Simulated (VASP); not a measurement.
**InOs: single point with PBE**

Crystal: InOs.

```
In Os
1.0
     1.84571    1.06562    3.37468
    -1.84571    1.06562    3.37468
     0.00000   -2.13125    3.37468
In Os
1 1
Direct
  0.77090 0.77090 0.77090
  0.22910 0.22910 0.22910
```

The cell was generated, and may not be a known phase.

```yaml
Program: VASP 6.6.1
Task: single point
Functional: PBE
Potentials_or_basis: VASP PAW PBE potentials, release 64 (In_d, Os)
Cutoff: 520 eV
k_mesh: 6 × 6 × 6
Occupations: gaussian, width 0.1 eV
Spin: no spin polarisation
Dipole_correction: no
Further_INCAR_settings: ALGO = Normal; EDIFF = 1e-07; NBANDS = 18
```

| Item | Value |
| --- | --- |
| Pressure | 12.7 GPa |
| Largest force | 4.438 eV/Å |
| Band gap on the k mesh | zero (an odd number of electrons rules out a gap without spin polarisation) |

Forces on the atoms (eV/Å):
```
In   0.000  0.000 -4.438
Os   0.000  0.000  4.438
```

Stress tensor (GPa, compression positive):
```
12.42  0.00  0.00
 0.00 12.42  0.00
 0.00  0.00 13.12
```

Levels at points of the mesh, in eV from the Fermi level:
```tsv
k point	band 8	band 9	band 10	band 11	band 12	band 13	band 14	band 15
(0.00, 0.00, 0.00)	-1.17	-1.17	-0.37	-0.37	5.55	7.30	7.30	8.87
(0.50, 0.00, 0.00)	-2.30	-1.99	-0.30	-0.05	0.62	5.80	7.96	8.44
(0.50, 0.50, 0.00)	-2.16	-0.23	0.04	0.15	1.17	2.18	2.95	6.12
(0.50, 0.50, 0.50)	-2.11	-2.11	-0.21	-0.21	0.25	8.74	9.65	9.65
```

Run time: 12 s on 1 thread of Intel(R) Xeon(R) 6975P-C (Granite Rapids), with other jobs on the host, peak memory 0.18 GiB.

Caveat: the cell stands under pressure; spin-orbit coupling is left out, which moves the levels of the heavy elements; forces of over 1 eV/Å act on the atoms, so gaps and moduli don't describe the material at rest.
